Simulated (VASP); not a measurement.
# Re (Im-3m) in VASP: notebook, part 2 of 2

VASP 6.6.1. Earlier steps stand in the parts before.

## (4) Relaxation of cell and atoms, PBEsol

The input, INCAR:

```
  PREC = Accurate
  ENCUT = 600
  EDIFF = 1E-7
  ISMEAR = 0
  SIGMA = 0.1
  LREAL = False
  LASPH = True
  NELM = 120
  ALGO = Normal
  ISIF = 3
  LWAVE = False
  LCHARG = False
  GGA = PS
  IBRION = 2
  NSW = 80
  EDIFFG = -0.05
  GGA_COMPAT = False
  NELMIN = 4
```

The input, KPOINTS:

```
Automatic mesh
0
Gamma
  10 10 10
```

The input, POSCAR:

```
Re
1.0
   -1.4888652725      1.4888652725      1.4888652725
    1.4888652725     -1.4888652725      1.4888652725
    1.4888652725      1.4888652725     -1.4888652725
Re
1
Direct
    0.0000000000      0.0000000000      0.0000000000
```

Potentials or basis: VASP PAW PBE potentials, release 64 (Re).

On the command line:

```sh
$ cat potpaw_PBE.64/Re/POTCAR > POTCAR
$ mpirun -np 1 vasp_std > vasp.out
```

OUTCAR:

```text
PREC = Accurate
   ENCUT = 600
   EDIFF = 1E-7
   ISMEAR = 0
   LREAL = False
   LASPH = True
   NELM = 120
   ISIF = 3
   GGA = PS
   IBRION = 2
   NSW = 80
   EDIFFG = -0.05
   NELMIN = 4

 ion  position               nearest neighbor table
   1  0.000  0.000  0.000-

  LATTYP: Found a body centered cubic cell.
 ALAT       =     2.9777305450

  Lattice vectors:

 A1 = (  -1.4888652725,   1.4888652725,   1.4888652725)
 A2 = (   1.4888652725,  -1.4888652725,   1.4888652725)
 A3 = (   1.4888652725,   1.4888652725,  -1.4888652725)

Analysis of symmetry for initial positions (statically):
=====================================================================
 Subroutine PRICEL returns:
 Original cell was already a primitive cell.

 Routine SETGRP: Setting up the symmetry group for a
 body centered cubic supercell.

 Subroutine GETGRP returns: Found 48 space group operations
 (whereof 48 operations were pure point group operations)
 out of a pool of 48 trial point group operations.

The static configuration has the point symmetry O_h .

Analysis of symmetry for dynamics (positions and initial velocities):
=====================================================================
 Subroutine PRICEL returns:
 Original cell was already a primitive cell.

 Routine SETGRP: Setting up the symmetry group for a
 body centered cubic supercell.

 Subroutine GETGRP returns: Found 48 space group operations
 (whereof 48 operations were pure point group operations)
 out of a pool of 48 trial point group operations.

The dynamic configuration has the point symmetry O_h .

 Subroutine INISYM returns: Found 48 space group operations
 (whereof 48 operations are pure point group operations),
 and found     1 'primitive' translations

----------------------------------------------------------------------------------------

                                     Primitive cell

  volume of cell :      13.2016

  direct lattice vectors                    reciprocal lattice vectors
    -1.488865273  1.488865273  1.488865273     0.000000000  0.335826222  0.335826222
     1.488865273 -1.488865273  1.488865273     0.335826222  0.000000000  0.335826222
     1.488865273  1.488865273 -1.488865273     0.335826222  0.335826222  0.000000000

  length of vectors
     2.578790298  2.578790298  2.578790298     0.474929998  0.474929998  0.474929998

  position of ions in fractional coordinates (direct lattice)
     0.000000000  0.000000000  0.000000000

  ion indices of the primitive-cell ions
   primitive index   ion index
                 1           1

----------------------------------------------------------------------------------------

 KPOINTS: Automatic mesh

Automatic generation of k-mesh.
 Grid dimensions read from file:
 generate k-points for:   10   10   10

 Generating k-lattice:

  Cartesian coordinates                     Fractional coordinates (reciprocal lattice)
     0.000000000  0.033582622  0.033582622     0.100000000  0.000000000  0.000000000
     0.033582622  0.000000000  0.033582622     0.000000000  0.100000000  0.000000000
     0.033582622  0.033582622  0.000000000     0.000000000  0.000000000  0.100000000

  Length of vectors
     0.047493000  0.047493000  0.047493000

  Shift w.r.t. Gamma in fractional coordinates (k-lattice)
     0.000000000  0.000000000  0.000000000

 Subroutine IBZKPT returns following result:
 ===========================================

 Found     47 irreducible k-points:

 Following reciprocal coordinates:
            Coordinates               Weight
  0.000000  0.000000  0.000000      1.000000
  0.100000  0.000000  0.000000     12.000000
  0.200000  0.000000  0.000000     12.000000
  0.300000  0.000000  0.000000     12.000000
  0.400000  0.000000  0.000000     12.000000
  0.500000  0.000000  0.000000      6.000000
[... 16 lines left out ...]
  0.300000  0.300000  0.100000      8.000000
 -0.300000  0.300000  0.100000     24.000000
 [... further k-points ...]
   k-points           NKPTS =     47   k-points in BZ     NKDIM =     47   number of bands    NBANDS=      7
   number of dos      NEDOS =    301   number of ions     NIONS =      1
   total plane-waves  NPLWV =  13824
   dimension x,y,z NGX =    24 NGY =   24 NGZ =   24
   dimension x,y,z NGXF=    48 NGYF=   48 NGZF=   48
   ions per type =               1
   NGX,Y,Z   is equivalent  to a cutoff of  15.47, 15.47, 15.47 a.u.
   NGXF,Y,Z  is equivalent  to a cutoff of  30.94, 30.94, 30.94 a.u.
 SYSTEM =  unknown system
   PREC   = accura    normal or accurate (medium, high low for compatibility)
   ISTART =      0    job   : 0-new  1-cont  2-samecut
   ICHARG =      2    charge: 1-file 2-atom 10-const
   ISPIN  =      1    spin polarized calculation?
   LNONCOLLINEAR =      F non collinear calculations
   LSORBIT =      F    spin-orbit coupling
   LASPH  =      T    aspherical Exc in radial PAW
   ENCUT  =  600.0 eV  44.10 Ry    6.64 a.u.   5.15  5.15  5.15*2*pi/ulx,y,z
   NELM   =    120;   NELMIN=  4; NELMDL= -5     # of ELM steps
   EDIFF  = 0.1E-06   stopping-criterion for ELM
   LREAL  =      F    real-space projection
   EDIFFG = -.5E-01   stopping-criterion for IOM
   NSW    =     80    number of steps for IOM
   IBRION =      2    ionic relax: 0-MD 1-quasi-New 2-CG
   NFREE  =      1    steps in history (QN), initial steepest desc. (CG)
   ISIF   =      3    stress and relaxation
   ISYM   =      2    0-nonsym 1-usesym 2-fastsym
   POTIM  = 0.5000    time-step for ionic-motion
   TEBEG  =    0.0;   TEEND  =   0.0 temperature during run
   PSTRESS=    0.0 pullay stress
   NELECT =       7.0000    total number of electrons
   NUPDOWN=      -1.0000    fix difference up-down
   EMIN   =  10.00;   EMAX   =-10.00  energy-range for DOS
   EFERMI =   0.00;   METHOD = LEGACY
   ISMEAR =     0;   SIGMA  =   0.10  broadening in eV -4-tet -1-fermi 0-gaus
   EFERMI_NEDOS =   21; number of points for ismear=-14 and -15
   IALGO  =     38    algorithm
   IMIX   =      4    mixing-type and parameters
     AMIX     =   0.40;   BMIX     =  1.00
     AMIX_MAG =   1.60;   BMIX_MAG =  1.00
  volume/ion in A,a.u.               =      13.20        89.09
  Fermi-wavevector in a.u.,A,eV,Ry     =   1.325050  2.503981 23.888514  1.755756
  Thomas-Fermi vector in A             =   2.454539
   LORBIT       =      0    0 simple, 1 ext, 2 COOP (PROOUT), +10 PAW based schemes
   GGA     = PS    functional components
   LHFCALC =     F    Hartree Fock is set to
   AEXX    =    0.0000 exact exchange contribution
   IVDW    =     0    specifies the selected vdW correction
   LEPSILON=     F    determine dielectric tensor
   LRPA    =     F    only Hartree local field effects (RPA)
 conjugate gradient relaxation of ions
 non-spin polarized calculation
 Gauss-broadening in eV      SIGMA  =   0.10
  energy-cutoff  :      600.00
  volume of cell :       13.20
 maximum number of plane-waves:       466
 NGX is ok and might be reduce to    24
   NGX = 11   NGY = 11   NGZ = 11

--------------------------------------- Ionic step        1  -------------------------------------------

 number of electron       7.0000000 magnetization

 Free energy of the ion-electron system (eV)
  ---------------------------------------------------
  ext. energy  EPLUGINS =         0.00000000
  ---------------------------------------------------
  free energy    TOTEN  =       -12.82638193 eV

  energy without entropy =      -12.82089851  energy(sigma->0) =      -12.82364022

 E-fermi :  10.0671     XC(G=0): -14.4229

 val. band max:       10.0388490423   @ k =   0.2000   0.2000   0.0000
 cond. band min:      10.1808062150   @ k =   0.2000   0.0000   0.0000
 fundamental gap:      0.1419571727
 Fermi energy:        10.0671193311

 k-point     1 :       0.0000    0.0000    0.0000
  band No.  band energies     occupation
      1      -1.5208      2.00000
      2       7.0153      2.00000
      3       7.0153      2.00000
      4       7.0153      2.00000
      5      10.9940      0.00000
      6      10.9941      0.00000
      7      25.9257      0.00000
[... 616 lines left out ...]
  energy  without entropy=      -13.0383442384  energy(sigma->0) =      -13.04192426

--------------------------------------- Ionic step        5  -------------------------------------------

 number of electron       7.0000000 magnetization

 Free energy of the ion-electron system (eV)
  ---------------------------------------------------
  ext. energy  EPLUGINS =         0.00000000
  ---------------------------------------------------
  free energy    TOTEN  =       -13.04573688 eV

  energy without entropy =      -13.03863391  energy(sigma->0) =      -13.04218539

 E-fermi :   8.6234     XC(G=0): -13.8347

 val. band max:        8.6120847887   @ k =   0.1000   0.1000   0.0000
 cond. band min:       8.6577265472   @ k =   0.5000   0.0000   0.0000
 fundamental gap:      0.0456417585
 Fermi energy:         8.6233885574

 k-point     1 :       0.0000    0.0000    0.0000
  band No.  band energies     occupation
      1      -2.1576      2.00000
      2       5.9487      2.00000
      3       5.9487      2.00000
      4       5.9487      2.00000
      5       9.4319      0.00000
      6       9.4319      0.00000
      7      24.2766      0.00000
[... 258 lines left out ...]
  FREE ENERGIE OF THE ION-ELECTRON SYSTEM (eV)
  ---------------------------------------------------
  free  energy   TOTEN  =       -13.0457368777 eV

  energy  without entropy=      -13.0386339072  energy(sigma->0) =      -13.04218539

 reached required accuracy - stopping structural energy minimisation
```

OSZICAR:

```text
N       E                     dE             d eps       ncg     rms          rms(c)
DAV:   1     0.406344212241E+01    0.40634E+01   -0.39265E+03  1043   0.129E+03
DAV:   2    -0.129130208390E+02   -0.16976E+02   -0.15872E+02   735   0.115E+02
DAV:   3    -0.135072548814E+02   -0.59423E+00   -0.58853E+00  1148   0.234E+01
DAV:   4    -0.135080697099E+02   -0.81483E-03   -0.81482E-03   742   0.113E+00
[... 47 lines left out ...]
DAV:   2    -0.130457708798E+02    0.14812E-03   -0.25678E-04  1071   0.551E-01    0.162E-01
DAV:   3    -0.130457354542E+02    0.35426E-04   -0.11228E-04  1057   0.385E-01    0.199E-02
DAV:   4    -0.130457364578E+02   -0.10036E-05   -0.11134E-06   798   0.173E-02    0.587E-03
DAV:   5    -0.130457369082E+02   -0.45043E-06   -0.80737E-07   847   0.247E-02    0.103E-03
DAV:   6    -0.130457368777E+02    0.30494E-07   -0.15320E-08   413   0.271E-03
   5 F= -.13045737E+02 E0= -.13042185E+02  d E =-.219355E+00
```

CONTCAR:

```text
Re
   1.00000000000000
    -1.5424602428724365    1.5424602428724365    1.5424602428724365
     1.5424602428724365   -1.5424602428724365    1.5424602428724365
     1.5424602428724365    1.5424602428724365   -1.5424602428724365
  Re
     1
Direct
     0.0000000000000000    0.0000000000000000    0.0000000000000000

  0.00000000E+00  0.00000000E+00  0.00000000E+00
```

It took 22 s on 1 thread of Intel Xeon Platinum 8488C (Sapphire Rapids), shared host; peak memory 0.15 GiB.

Results:

```yaml
Free_energy: -13.0457 eV
Relaxed_volume: 14.68 Å³/atom
Relaxed_cell: a = 2.672 Å, b = 2.672 Å, c = 2.672 Å, α = 109.47°, β = 109.47°, γ = 109.47°
Space_group_after_relaxing_to_0.1_Å: Im-3m (No. 229)
Pressure_after_relaxing: 0.0 GPa
Band_gap_on_the_k_mesh: zero (an odd number of electrons rules out a gap without spin polarisation)
```

Final structure:
```xyz
1
Lattice="-1.5425 1.5425 1.5425 1.5425 -1.5425 1.5425 1.5425 1.5425 -1.5425" Properties=species:S:1:pos:R:3 pbc="T T T"
Re    0.0000    0.0000    0.0000
```

Caveat: the PAW data sets were made with another functional, which shifts forces and pressure a little; spin-orbit coupling is left out, which moves the levels of the heavy elements.

## (5) The runs side by side

```tsv
task	cell	k mesh	gap on the mesh (eV)	pressure (GPa)
single point	a = 2.579 Å, angles 109.5°, 1 atom	8 × 8 × 8	none	52.4
single point	a = 2.671 Å, angles 109.5°, 1 atom	10 × 10 × 10	none	0.3
relaxation of cell and atoms	relaxed from a = 2.579 Å, angles 109.5°, 1 atom	10 × 10 × 10	none	0.0
```

Alike in all rows: level PBEsol; potentials or basis VASP PAW PBE potentials, release 64 (Re); no spin polarisation; cutoff (eV) 600; smearing gaussian 0.1 eV.

Caveats: some runs use coarse meshes; the PAW data sets were made with another functional, which shifts forces and pressure a little; spin-orbit coupling is left out, which moves the levels of the heavy elements.

Absolute energies hang on the potentials; compare differences alone.

The gap in the log of VASP goes by the Fermi energy; the results here count the filled bands.